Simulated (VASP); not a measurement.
# CuMo in VASP: further runs, part 2 of 2

VASP 6.6.1.

## Step 3: Single point, PBE

INCAR reads:

```
PREC = Accurate
ENCUT = 520
EDIFF = 1E-7
ISMEAR = 0
SIGMA = 0.2
LREAL = F
LASPH = T
NELM = 80
ALGO = Fast
ISIF = 2
LWAVE = F
LCHARG = F
GGA = PE
NBANDS = 33
```

KPOINTS reads:

```
regular mesh
0
Gamma
  12 12 4
```

POSCAR reads:

```
CuMo
1.0
    2.6753390974     -0.0052781222     -0.0011039752
   -1.3422147708      2.3249319635      0.0006451159
   -0.0036738925      0.0006350864      9.1331739055
Cu Mo
2 2
Direct
    0.6679509207      0.3346347815      0.2500029397
    0.6679338472      0.3334610250      0.7499987141
   -0.0013770630     -0.0006370820      0.5000173142
    0.9988256284     -0.0007920577      0.9999810319
```

Potentials or basis: VASP PAW PBE potentials, release 64 (Cu, Mo_sv).

Launch:

```bash
$ cat potpaw_PBE.64/Cu/POTCAR potpaw_PBE.64/Mo_sv/POTCAR > POTCAR
$ mpirun -np 1 vasp_std > vasp.out
```

OUTCAR:

```text
PREC = Accurate
   ENCUT = 520
   EDIFF = 1E-7
   ISMEAR = 0
   LREAL = F
   LASPH = T
   NELM = 80
   ISIF = 2
   GGA = PE

 ion  position               nearest neighbor table
   1  0.668  0.335  0.250-   4 2.76   3 2.76   3 2.76   4 2.76   4 2.76   3 2.76
   2  0.668  0.333  0.750-   4 2.76   3 2.76   3 2.76   4 2.76   3 2.76   4 2.76
   3  0.999  0.999  0.500-   1 2.76   1 2.76   2 2.76   2 2.76   2 2.76   1 2.76
   4  0.999  0.999  1.000-   2 2.76   1 2.76   2 2.76   1 2.76   1 2.76   2 2.76

  LATTYP: Found a triclinic cell.
 ALAT       =     2.6753445317
 B/A-ratio  =     1.0000381595
 C/A-ratio  =     3.4138312125
 COS(alpha) =     0.0003116561
 COS(beta)  =     0.0008150422
 COS(gamma) =     0.4965695853

  Lattice vectors:

 A1 = (  -2.6753390974,   0.0052781222,   0.0011039752)
 A2 = (  -1.3331243266,  -2.3196538413,   0.0004588593)
 A3 = (  -0.0036738925,   0.0006350864,   9.1331739055)

Analysis of symmetry for initial positions (statically):
=====================================================================
 Subroutine PRICEL returns:
 Original cell was already a primitive cell.

 Routine SETGRP: Setting up the symmetry group for a
 triclinic supercell.

 Subroutine GETGRP returns: Found  1 space group operations
 (whereof  1 operations were pure point group operations)
 out of a pool of  2 trial point group operations.

The static configuration has the point symmetry C_1 .

Analysis of symmetry for dynamics (positions and initial velocities):
=====================================================================
 Subroutine PRICEL returns:
 Original cell was already a primitive cell.

 Routine SETGRP: Setting up the symmetry group for a
 triclinic supercell.

 Subroutine GETGRP returns: Found  1 space group operations
 (whereof  1 operations were pure point group operations)
 out of a pool of  2 trial point group operations.

The dynamic configuration has the point symmetry C_1 .

 Subroutine INISYM returns: Found  1 space group operations
 (whereof  1 operations are pure point group operations),
 and found     1 'primitive' translations

----------------------------------------------------------------------------------------

                                     Primitive cell

  volume of cell :      56.7435

  direct lattice vectors                    reciprocal lattice vectors
     2.675339097 -0.005278122 -0.001103975     0.374210663  0.216036856  0.000135507
    -1.342214771  2.324931964  0.000645116     0.000849531  0.430610567 -0.000029601
    -0.003673892  0.000635086  9.133173905     0.000045173 -0.000004302  0.109490981

  length of vectors
     2.675344532  2.684557606  9.133174667     0.432094390  0.430611406  0.109490990

  position of ions in fractional coordinates (direct lattice)
     0.667950921  0.334634782  0.250002940
     0.667933847  0.333461025  0.749998714
     0.998622937  0.999362918  0.500017314
     0.998825628  0.999207942  0.999981032

  ion indices of the primitive-cell ions
   primitive index   ion index
[... 22 lines left out ...]

  Shift w.r.t. Gamma in fractional coordinates (k-lattice)
     0.000000000  0.000000000  0.000000000

 Subroutine IBZKPT returns following result:
 ===========================================

 Found    292 irreducible k-points:

 Following reciprocal coordinates:
            Coordinates               Weight
  0.000000  0.000000  0.000000      1.000000
  0.083333  0.000000 -0.000000      2.000000
  0.166667  0.000000 -0.000000      2.000000
  0.250000 -0.000000 -0.000000      2.000000
  0.333333 -0.000000 -0.000000      2.000000
  0.416667 -0.000000 -0.000000      2.000000
[... 16 lines left out ...]
  0.250000  0.166667 -0.000000      2.000000
  0.333333  0.166667 -0.000000      2.000000
 [... further k-points ...]
   k-points           NKPTS =    292   k-points in BZ     NKDIM =    292   number of bands    NBANDS=     33
   number of dos      NEDOS =    301   number of ions     NIONS =      4
   total plane-waves  NPLWV =  28000
   dimension x,y,z NGX =    20 NGY =   20 NGZ =   70
   dimension x,y,z NGXF=    40 NGYF=   40 NGZF=  140
   ions per type =               2   2
   NGX,Y,Z   is equivalent  to a cutoff of  12.43, 12.39, 12.74 a.u.
   NGXF,Y,Z  is equivalent  to a cutoff of  24.86, 24.77, 25.48 a.u.
 SYSTEM =  unknown system
   PREC   = accura    normal or accurate (medium, high low for compatibility)
   ISTART =      0    job   : 0-new  1-cont  2-samecut
   ICHARG =      2    charge: 1-file 2-atom 10-const
   ISPIN  =      1    spin polarized calculation?
   LNONCOLLINEAR =      F non collinear calculations
   LSORBIT =      F    spin-orbit coupling
   LASPH  =      T    aspherical Exc in radial PAW
   ENCUT  =  520.0 eV  38.22 Ry    6.18 a.u.   4.97  4.99 16.98*2*pi/ulx,y,z
   NELM   =     80;   NELMIN=  2; NELMDL= -5     # of ELM steps
   EDIFF  = 0.1E-06   stopping-criterion for ELM
   LREAL  =      F    real-space projection
   EDIFFG = 0.1E-05   stopping-criterion for IOM
   NSW    =      0    number of steps for IOM
   IBRION =     -1    ionic relax: 0-MD 1-quasi-New 2-CG
   NFREE  =      0    steps in history (QN), initial steepest desc. (CG)
   ISIF   =      2    stress and relaxation
   ISYM   =      2    0-nonsym 1-usesym 2-fastsym
   POTIM  = 0.5000    time-step for ionic-motion
   TEBEG  =    0.0;   TEEND  =   0.0 temperature during run
   PSTRESS=    0.0 pullay stress
   NELECT =      50.0000    total number of electrons
   NUPDOWN=      -1.0000    fix difference up-down
   EMIN   =  10.00;   EMAX   =-10.00  energy-range for DOS
   EFERMI =   0.00;   METHOD = LEGACY
   ISMEAR =     0;   SIGMA  =   0.20  broadening in eV -4-tet -1-fermi 0-gaus
   EFERMI_NEDOS =   21; number of points for ismear=-14 and -15
   IALGO  =     68    algorithm
   IMIX   =      4    mixing-type and parameters
     AMIX     =   0.40;   BMIX     =  1.00
     AMIX_MAG =   1.60;   BMIX_MAG =  1.00
  volume/ion in A,a.u.               =      14.19        95.73
  Fermi-wavevector in a.u.,A,eV,Ry     =   1.569494  2.965913 33.515372  2.463310
  Thomas-Fermi vector in A             =   2.671368
   LORBIT       =      0    0 simple, 1 ext, 2 COOP (PROOUT), +10 PAW based schemes
   GGA     = PE    functional components
   LHFCALC =     F    Hartree Fock is set to
   AEXX    =    0.0000 exact exchange contribution
   IVDW    =     0    specifies the selected vdW correction
   LEPSILON=     F    determine dielectric tensor
   LRPA    =     F    only Hartree local field effects (RPA)
 non-spin polarized calculation
 RMM-DIIS sequential band-by-band and
 Gauss-broadening in eV      SIGMA  =   0.20
  energy-cutoff  :      520.00
  volume of cell :       56.74
 maximum number of plane-waves:      1563
   NGX =  9   NGY =  9   NGZ = 33

 number of electron      49.9999991 magnetization

 Free energy of the ion-electron system (eV)
  ---------------------------------------------------
  ext. energy  EPLUGINS =         0.00000000
  ---------------------------------------------------
  free energy    TOTEN  =       -27.99253185 eV

  energy without entropy =      -27.93653597  energy(sigma->0) =      -27.96453391

 E-fermi :   9.8866     XC(G=0): -12.8892

 val. band max:        9.8752650045   @ k =  -0.0000   0.3333   0.0000
 cond. band min:       9.8997618370   @ k =   0.3333   0.5000  -0.0000
 fundamental gap:      0.0244968325
 Fermi energy:         9.8865560374

 k-point     1 :       0.0000    0.0000    0.0000
  band No.  band energies     occupation
      1     -51.0612      2.00000
      2     -51.0609      2.00000
      3     -25.2521      2.00000
      4     -25.2429      2.00000
      5     -24.2087      2.00000
      6     -24.2087      2.00000
[... 853 lines left out ...]
     32      16.5347      0.00000
     33      17.3468      0.00000

 [... further k-points ...]

------------------------ aborting loop because EDIFF is reached ----------------------------------------

  FORCE on cell =-STRESS in cart. coord.  units (eV):
  Direction    XX          YY          ZZ          XY          YZ          ZX
  --------------------------------------------------------------------------------------
  -------------------------------------------------------------------------------------
  Total        0.1370580      0.1360025      0.3153463      0.0042707     -0.0021475      0.0149582
  in kB        3.8698944      3.8400936      8.9039472      0.1205853     -0.0606344      0.4223513
  external PRESSURE =       5.5379784 kB  Pullay stress =       0.0000000 kB

 VOLUME and BASIS-vectors are now :
 -----------------------------------------------------------------------------
  energy-cutoff  :      520.00
  volume of cell :       56.74
      direct lattice vectors                 reciprocal lattice vectors
     2.675339097 -0.005278122 -0.001103975     0.374210663  0.216036856  0.000135507
    -1.342214771  2.324931964  0.000645116     0.000849531  0.430610567 -0.000029601
    -0.003673892  0.000635086  9.133173905     0.000045173 -0.000004302  0.109490981

 POSITION                                       TOTAL-FORCE (eV/Angst)
 -----------------------------------------------------------------------------------
      1.33692      0.77464      2.28280         0.001700     -0.002994     -0.000271
      1.33662      0.77223      6.84935        -0.000991      0.001821      0.000037
      1.32846      2.31850      4.56629         0.000449      0.000183     -0.001475
      1.32737      2.31845      9.13254        -0.001158      0.000990      0.001709
 -----------------------------------------------------------------------------------
    total drift:                                0.000184      0.000142      0.000027

  FREE ENERGIE OF THE ION-ELECTRON SYSTEM (eV)
  ---------------------------------------------------
  free  energy   TOTEN  =       -27.9925318479 eV

  energy  without entropy=      -27.9365359747  energy(sigma->0) =      -27.96453391
```

Wall time 24 min (1 thread of AMD EPYC 7R13, shared host); peak memory 0.53 GiB.

What came out:

```yaml
Free_energy: -27.9925 eV
Pressure: 0.6 GPa
Largest_force: 0.003 eV/Å
Band_gap_on_the_k_mesh: zero (bands 25 and 26 overlap by 2.56 eV)
```

Forces in eV/Å, atoms in the order of the input:
```
Cu   0.002 -0.003  0.000
Cu  -0.001  0.002  0.000
Mo   0.000  0.000 -0.001
Mo  -0.001  0.001  0.002
```

The gap in the log of VASP goes by the Fermi energy; the results here count the filled bands.